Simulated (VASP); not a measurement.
Wanted: the native input for a VASP 6.6.1 run.

```
Task                   : relaxation of cell and atoms
Functional             : PBE
Potentials or basis    : VASP PAW PBE potentials, release 64 (B, As)
Cutoff                 : 600 eV
k mesh                 : 6 × 6 × 6
Occupations            : gaussian, width 0.1 eV
Spin                   : no spin polarisation
Dipole correction      : no
Further INCAR settings : ALGO = Normal; EDIFF = 1e-06; IBRION = 2; EDIFFG = -0.04; NSW = 90; ISIF = 3
```

The structure of BAs lies in POSCAR:

```
BAs
1.0
    1.4496038111      0.8369291505      7.7439594168
   -1.4496038111      0.8369291505      7.7439594168
    0.0000000000     -1.6738583011      7.7439594168
B As
2 2
Direct
    0.2092000000      0.2092000000      0.2092000000
    0.7908000000      0.7908000000      0.7908000000
    0.3917000000      0.3917000000      0.3917000000
    0.6083000000      0.6083000000      0.6083000000
```

The input as run:

INCAR

```
PREC = Accurate
ENCUT = 600
EDIFF = 1E-6
ISMEAR = 0
SIGMA = 0.1
LREAL = False
LASPH = True
NELM = 60
ALGO = Normal
ISIF = 3
LWAVE = False
LCHARG = False
GGA = PE
IBRION = 2
NSW = 90
EDIFFG = -0.04
```

KPOINTS

```
regular mesh
0
Gamma
  6 6 6
```

Potentials or basis: VASP PAW PBE potentials, release 64 (B, As).

The run is started by

```sh
$ cat potpaw_PBE.64/B/POTCAR potpaw_PBE.64/As/POTCAR > POTCAR
$ mpirun -np 1 vasp_std > vasp.out
```

Results of the run:

```json
{
  "Relaxed volume": "13.60 Å³/atom",
  "Relaxed cell": "a = 6.388 Å, b = 6.388 Å, c = 6.388 Å, α = 29.06°, β = 29.06°, γ = 29.06°",
  "Space group after relaxing (to 0.1 Å)": "R-3m (No. 166)",
  "Energy gained by relaxing": "526.7 meV/atom",
  "Ionic steps": "18",
  "Pressure after relaxing": "-0.1 GPa",
  "Largest force after relaxing": "0.011 eV/Å",
  "Band gap on the k mesh": "zero (bands 8 and 9 overlap by 1.74 eV)"
}
```

Caveat: the k points lie up to 0.38 Å⁻¹ apart in the final cell, too coarse for converged energies and pressures of a metal; a cell axis changed by over 15 % at a fixed basis, so the end point is rough.

Wall time 18 min on 1 thread of AMD EPYC 9R45 96-Core Processor (Zen 5), with other jobs on the host, peak memory 0.59 GiB.
